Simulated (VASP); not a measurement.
# ZrS2 in VASP: notebook

Runs on ZrS2. Level: PBE+D3(BJ). Tasks: single point.

All numbers are computed with VASP 6.6.1; they aren't measurements. Logs are shortened: lines on timing, memory, paths and dates and some standing lists are left out, and cuts for length are marked.

### Step 1. The cell of the first run

The cell holds a slab with vacuum, 3 atoms: a = 3.771 Å, b = 3.771 Å, c = 32.000 Å, α = 90.00°, β = 90.00°, γ = 120.00°.

### Step 2. Single point, PBE+D3(BJ)

INCAR

```
PREC = Accurate
ENCUT = 400
EDIFF = 1E-6
ISMEAR = 0
SIGMA = 0.02
LREAL = F
LASPH = T
NELM = 120
ALGO = Normal
ISIF = 2
LWAVE = F
LCHARG = F
LDIPOL = T
IDIPOL = 3
DIPOL = 0.5 0.5 0.500
GGA = PE
IVDW = 12
NBANDS = 19
GGA_COMPAT = F
NELMDL = -8
```

KPOINTS

```
regular mesh
0
Gamma
  9 9 1
```

POSCAR

```
ZrS2
1.0
    3.7710000000      0.0000000000      0.0000000000
   -1.8855000000      3.2657817977      0.0000000000
    0.0000000000      0.0000000000     32.0000000000
Zr S
1 2
Direct
    0.0000000000      0.0000000000      0.5000000000
    0.3333333333      0.6666666667      0.5465781250
    0.6666666667      0.3333333333      0.4534218750
```

Potentials or basis: VASP PAW PBE potentials, release 64 (Zr_sv, S).

Command:

```bash
$ cat potpaw_PBE.64/Zr_sv/POTCAR potpaw_PBE.64/S/POTCAR > POTCAR
$ mpirun -np 1 vasp_std > vasp.out
```

OUTCAR:

```text
PREC = Accurate
   ENCUT = 400
   EDIFF = 1E-6
   ISMEAR = 0
   LREAL = F
   LASPH = T
   NELM = 120
   ISIF = 2
   GGA = PE
   IVDW = 12
   NELMDL = -8
 IVDW          = 12

 ion  position               nearest neighbor table
   1  0.000  0.000  0.500-   2 2.64   3 2.64   3 2.64   2 2.64   3 2.64   2 2.64
   2  0.333  0.667  0.547-   1 2.64   1 2.64   1 2.64
   3  0.667  0.333  0.453-   1 2.64   1 2.64   1 2.64

  LATTYP: Found a hexagonal cell.
 ALAT       =     3.7710000000
 C/A-ratio  =     8.4858127818

  Lattice vectors:

 A1 = (   3.7710000000,   0.0000000000,   0.0000000000)
 A2 = (  -1.8855000000,   3.2657817977,   0.0000000000)
 A3 = (   0.0000000000,   0.0000000000,  32.0000000000)

Analysis of symmetry for initial positions (statically):
=====================================================================
 Subroutine PRICEL returns:
 Original cell was already a primitive cell.

 Routine SETGRP: Setting up the symmetry group for a
 hexagonal supercell.

 Subroutine GETGRP returns: Found 12 space group operations
 (whereof 12 operations were pure point group operations)
 out of a pool of 24 trial point group operations.

The static configuration has the point symmetry D_3d.

Analysis of symmetry for dynamics (positions and initial velocities):
=====================================================================
 Subroutine PRICEL returns:
 Original cell was already a primitive cell.

 Routine SETGRP: Setting up the symmetry group for a
 hexagonal supercell.

 Subroutine GETGRP returns: Found 12 space group operations
 (whereof 12 operations were pure point group operations)
 out of a pool of 24 trial point group operations.

The dynamic configuration has the point symmetry D_3d.

 Subroutine INISYM returns: Found 12 space group operations
 (whereof 12 operations are pure point group operations),
 and found     1 'primitive' translations

----------------------------------------------------------------------------------------

                                     Primitive cell

  volume of cell :     394.0884

  direct lattice vectors                    reciprocal lattice vectors
     3.771000000  0.000000000  0.000000000     0.265181649  0.153102697  0.000000000
    -1.885500000  3.265781798  0.000000000     0.000000000  0.306205393  0.000000000
[... 79 lines left out ...]
   NFREE  =      0    steps in history (QN), initial steepest desc. (CG)
   ISIF   =      2    stress and relaxation
   ISYM   =      2    0-nonsym 1-usesym 2-fastsym
   POTIM  = 0.5000    time-step for ionic-motion
   TEBEG  =    0.0;   TEEND  =   0.0 temperature during run
   PSTRESS=    0.0 pullay stress
   NELECT =      24.0000    total number of electrons
   NUPDOWN=      -1.0000    fix difference up-down
   EMIN   =  10.00;   EMAX   =-10.00  energy-range for DOS
   EFERMI =   0.00;   METHOD = LEGACY
   ISMEAR =     0;   SIGMA  =   0.02  broadening in eV -4-tet -1-fermi 0-gaus
   EFERMI_NEDOS =   21; number of points for ismear=-14 and -15
   IALGO  =     38    algorithm
   IMIX   =      4    mixing-type and parameters
     AMIX     =   0.40;   BMIX     =  1.00
     AMIX_MAG =   1.60;   BMIX_MAG =  1.00
  volume/ion in A,a.u.               =     131.36       886.48
  Fermi-wavevector in a.u.,A,eV,Ry     =   0.644091  1.217156  5.644424  0.414853
  Thomas-Fermi vector in A             =   1.711306
   LORBIT       =      0    0 simple, 1 ext, 2 COOP (PROOUT), +10 PAW based schemes
   GGA     = PE    functional components
   LHFCALC =     F    Hartree Fock is set to
   AEXX    =    0.0000 exact exchange contribution
   IVDW    =    12    specifies the selected vdW correction
   LEPSILON=     F    determine dielectric tensor
   LRPA    =     F    only Hartree local field effects (RPA)
 non-spin polarized calculation
 Gauss-broadening in eV      SIGMA  =   0.02
  energy-cutoff  :      400.00
  volume of cell :      394.09
 maximum number of plane-waves:      7190
 NGX is ok and might be reduce to    28
   NGX = 13   NGY = 13   NGZ =105

 dipolmoment           0.000000      0.000000      0.000000 electrons x Angstroem

 number of electron      23.9999996 magnetization

 dipolmoment           0.000000      0.000000     -0.000000 electrons x Angstroem

 Free energy of the ion-electron system (eV)
  ---------------------------------------------------
  ext. energy  EPLUGINS =         0.00000000
  ---------------------------------------------------
  free energy    TOTEN  =       -21.33193325 eV

  energy without entropy =      -21.33193325  energy(sigma->0) =      -21.33193325

 E-fermi :  -4.5502     XC(G=0):  -2.0375

 val. band max:       -4.6414621453   @ k =   0.0000   0.0000   0.0000
 cond. band min:      -3.4230672768   @ k =   0.4444   0.0000   0.0000
 fundamental gap:      1.2183948685
 Fermi energy:        -4.5502087045

 k-point     1 :       0.0000    0.0000    0.0000
  band No.  band energies     occupation
      1     -53.7752      2.00000
      2     -31.7729      2.00000
      3     -31.6550      2.00000
      4     -31.6550      2.00000
      5     -16.6715      2.00000
      6     -15.7087      2.00000
[... 241 lines left out ...]
      6     -15.6847      2.00000
[... 11 lines left out ...]
     18       3.6989      0.00000
     19       4.1252      0.00000

------------------------ aborting loop because EDIFF is reached ----------------------------------------

 vacuum level on the upper side and lower side of the slab       (xc-potential included)        -0.006        -0.006

 Edisp (eV)   -0.68077

 E8    (eV) :    -0.3089

  FORCE on cell =-STRESS in cart. coord.  units (eV):
  Direction    XX          YY          ZZ          XY          YZ          ZX
  --------------------------------------------------------------------------------------
  -------------------------------------------------------------------------------------
  Total      -3.59632    -3.59632    -2.63895     0.00000     0.00000    -0.00000
  in kB     -14.62095   -14.62095   -10.72872     0.00000     0.00000    -0.00000
  external pressure =      -13.32 kB  Pullay stress =        0.00 kB

 VOLUME and BASIS-vectors are now :
 -----------------------------------------------------------------------------
  energy-cutoff  :      400.00
  volume of cell :      394.09
      direct lattice vectors                 reciprocal lattice vectors
     3.771000000  0.000000000  0.000000000     0.265181649  0.153102697  0.000000000
    -1.885500000  3.265781798  0.000000000     0.000000000  0.306205393  0.000000000
     0.000000000  0.000000000 32.000000000     0.000000000  0.000000000  0.031250000

 POSITION                                       TOTAL-FORCE (eV/Angst)
 -----------------------------------------------------------------------------------
      0.00000      0.00000     16.00000         0.000000      0.000000      0.000000
     -0.00000      2.17719     17.49050         0.000000     -0.000000     -0.871364
      1.88550      1.08859     14.50950        -0.000000      0.000000      0.871364
 -----------------------------------------------------------------------------------
    total drift:                                0.000000     -0.000000     -0.000000

  FREE ENERGIE OF THE ION-ELECTRON SYSTEM (eV)
  ---------------------------------------------------
  free  energy   TOTEN  =       -22.0127018745 eV

  energy  without entropy=      -22.0127018745  energy(sigma->0) =      -22.01270187

 vacuum level on the upper side and lower side of the slab         1.916         1.916
```

OSZICAR:

```text
N       E                     dE             d eps       ncg     rms          rms(c)
DAV:   1     0.134035668504E+03    0.13404E+03   -0.89813E+03   600   0.733E+02
DAV:   2    -0.555782874920E+01   -0.13959E+03   -0.13571E+03   653   0.179E+02
DAV:   3    -0.232796129807E+02   -0.17722E+02   -0.17671E+02   783   0.582E+01
[... 18 lines left out ...]
DAV:  22    -0.213319220039E+02   -0.47457E-05   -0.11971E-07   472   0.130E-03    0.178E-03
DAV:  23    -0.213319294853E+02   -0.74814E-05   -0.19004E-07   448   0.140E-03    0.334E-04
DAV:  24    -0.213319316489E+02   -0.21636E-05   -0.48778E-08   428   0.624E-04    0.138E-04
DAV:  25    -0.213319328141E+02   -0.11652E-05   -0.28081E-08   397   0.429E-04    0.169E-04
DAV:  26    -0.213319332520E+02   -0.43794E-06   -0.61289E-09   402   0.239E-04
   1 F= -.22012702E+02 E0= -.22012702E+02  d E =-.253426E-12
```

Run time: 2.8 min. Hardware: 1 thread of Intel Xeon 8481C, shared host; peak memory 0.41 GiB.

What came out:

- Free energy: -22.0127 eV
- Largest force: 0.871 eV/Å
- Band gap on the k mesh: 1.22 eV (least direct gap 1.67 eV)
- Dispersion energy per atom: -0.227 eV

Forces on the atoms (eV/Å):
```
Zr   0.000  0.000  0.000
S    0.000  0.000 -0.871
S    0.000  0.000  0.871
```

### Step 3. Single point, PBE+D3(BJ)

This run uses another cell than the first one.

INCAR

```
SYSTEM = ZrS2
ALGO = Normal
DIPOL = 0.5 0.5 0.500
EDIFF = 1E-6
ENCUT = 400
GGA = PE
GGA_COMPAT = .FALSE.
IDIPOL = 3
ISIF = 2
ISMEAR = 0
IVDW = 12
LASPH = .TRUE.
LCHARG = .FALSE.
LDIPOL = .TRUE.
LREAL = .FALSE.
LWAVE = .FALSE.
NBANDS = 19
NELM = 120
NELMDL = -8
PREC = Accurate
SIGMA = 0.02
```

KPOINTS

```
k-points
0
G
  9 9 1
  0 0 0
```

POSCAR

```
ZrS2
1.0
    3.4670000000      0.0000000000      0.0000000000
   -1.7335000000      3.0025100749      0.0000000000
    0.0000000000      0.0000000000     32.0000000000
Zr S
1 2
Direct
    0.0000000000      0.0000000000      0.5000000000
    0.3333333333      0.6666666667      0.5445937500
    0.6666666667      0.3333333333      0.4554062500
```

Potentials or basis: VASP PAW PBE potentials, release 64 (Zr_sv, S).

Command:

```bash
$ cat potpaw_PBE.64/Zr_sv/POTCAR potpaw_PBE.64/S/POTCAR > POTCAR
$ mpirun -np 1 vasp_std > vasp.out
```

It took 64 s on 1 thread of Intel Xeon (Emerald Rapids), shared host; peak memory 0.35 GiB.

It converged, with:

```
Free energy                : -21.7972 eV
Largest force              : 1.619 eV/Å
Band gap on the k mesh     : 0.82 eV (least direct gap 1.63 eV)
Dispersion energy per atom : -0.276 eV
```

Forces on the atoms (eV/Å):
```
Zr   0.000  0.000  0.000
S    0.000  0.000  1.619
S    0.000  0.000 -1.619
```

Levels at points of the mesh, in eV from the valence-band top:
```csv
k point,band 9,band 10,band 11,band 12,band 13,band 14,band 15,band 16
"(0.00, 0.00, 0.00)",-3.02,-1.31,0.00,0.00,1.63,1.63,2.50,5.54
```

(Continued in part 2 of 2.)
